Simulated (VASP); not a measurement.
A run of VASP 6.6.1:

File INCAR:

```
SYSTEM = Si62Sn
  PREC = Accurate
  ENCUT = 520
  EDIFF = 1E-6
  ISMEAR = 0
  SIGMA = 0.05
  LREAL = Auto
  LASPH = .True.
  NELM = 150
  ALGO = Normal
  ISIF = 2
  LWAVE = .False.
  LCHARG = .False.
  ISPIN = 2
  MAGMOM = 0 0 0 0 0 0 0 0 0 0 0 0 0 0 0 0 0 0 0 0 0 0 0 0 0 0 0 0 0 0 0 0 0 0 0 0 0 0 0 0 0 0 0 0 0 0 0 0 0 0 0 0 0 0 0 0 0 0 0 0 0 0 1
  LORBIT = 11
  GGA = PE
  IBRION = 2
  NSW = 80
  EDIFFG = -0.03
  NELECT = 261.0
  LUSENCCL = .False.
```

File KPOINTS:

```
Automatic mesh
0
Gamma
  1 1 1
  0 0 0
```

POSCAR

```
Si62Sn
1.0
   10.8600000000      0.0000000000      0.0000000000
    0.0000000000     10.8600000000      0.0000000000
    0.0000000000      0.0000000000     10.8600000000
Si Sn
62 1
Direct
    0.5000000000      0.0000000000      0.0000000000
    0.7500000000      0.2500000000      0.0000000000
    0.8750000000      0.3750000000      0.1250000000
    0.8750000000      0.1250000000      0.3750000000
    0.0000000000      0.0000000000      0.0000000000
    0.1250000000      0.1250000000      0.1250000000
    0.2500000000      0.2500000000      0.0000000000
    0.3750000000      0.3750000000      0.1250000000
    0.5000000000      0.5000000000      0.0000000000
    0.6250000000      0.6250000000      0.1250000000
    0.7500000000      0.7500000000      0.0000000000
    0.8750000000      0.8750000000      0.1250000000
    0.2500000000      0.0000000000      0.2500000000
    0.3750000000      0.1250000000      0.3750000000
    0.5000000000      0.2500000000      0.2500000000
    0.6250000000      0.3750000000      0.3750000000
    0.7500000000      0.5000000000      0.2500000000
    0.8750000000      0.6250000000      0.3750000000
    0.5000000000      0.0000000000      0.5000000000
    0.6250000000      0.1250000000      0.6250000000
    0.7500000000      0.2500000000      0.5000000000
    0.8750000000      0.3750000000      0.6250000000
    0.7500000000      0.0000000000      0.7500000000
    0.8750000000      0.1250000000      0.8750000000
    0.0000000000      0.5000000000      0.0000000000
    0.1250000000      0.6250000000      0.1250000000
    0.2500000000      0.7500000000      0.0000000000
    0.3750000000      0.8750000000      0.1250000000
    0.0000000000      0.2500000000      0.2500000000
    0.1250000000      0.3750000000      0.3750000000
    0.2500000000      0.5000000000      0.2500000000
    0.3750000000      0.6250000000      0.3750000000
    0.5000000000      0.7500000000      0.2500000000
    0.6250000000      0.8750000000      0.3750000000
    0.0000000000      0.0000000000      0.5000000000
    0.1250000000      0.1250000000      0.6250000000
    0.2500000000      0.2500000000      0.5000000000
    0.3750000000      0.3750000000      0.6250000000
    0.5000000000      0.5000000000      0.5000000000
    0.6250000000      0.6250000000      0.6250000000
    0.7500000000      0.7500000000      0.5000000000
    0.8750000000      0.8750000000      0.6250000000
    0.2500000000      0.0000000000      0.7500000000
    0.3750000000      0.1250000000      0.8750000000
    0.5000000000      0.2500000000      0.7500000000
    0.6250000000      0.3750000000      0.8750000000
    0.7500000000      0.5000000000      0.7500000000
    0.8750000000      0.6250000000      0.8750000000
    0.0000000000      0.7500000000      0.2500000000
    0.1250000000      0.8750000000      0.3750000000
    0.0000000000      0.5000000000      0.5000000000
    0.1250000000      0.6250000000      0.6250000000
    0.2500000000      0.7500000000      0.5000000000
    0.3750000000      0.8750000000      0.6250000000
    0.0000000000      0.2500000000      0.7500000000
    0.1250000000      0.3750000000      0.8750000000
    0.2500000000      0.5000000000      0.7500000000
    0.3750000000      0.6250000000      0.8750000000
    0.5000000000      0.7500000000      0.7500000000
    0.6250000000      0.8750000000      0.8750000000
    0.0000000000      0.7500000000      0.7500000000
    0.1250000000      0.8750000000      0.8750000000
    0.7500000000      0.0000000000      0.2500000000
```

Potentials or basis: VASP PAW PBE potentials, release 64 (Si, Sn_d).

Run with:

```sh
$ cat potpaw_PBE.64/Si/POTCAR potpaw_PBE.64/Sn_d/POTCAR > POTCAR
$ mpirun -np 1 vasp_gam > vasp.out
```

Hardware: 1 × NVIDIA H100 80GB with 1 thread of AMD EPYC 7R13 Processor (Zen 3), with other jobs on the host.

Task: How long does it take, and how much memory?

Result: Run time: 39 min on 1 × NVIDIA H100 80GB with 1 thread of AMD EPYC 7R13 Processor (Zen 3), on a shared host, peak memory 1.9 GiB. Counts: scf iterations 211, k points 1, ion steps 30.
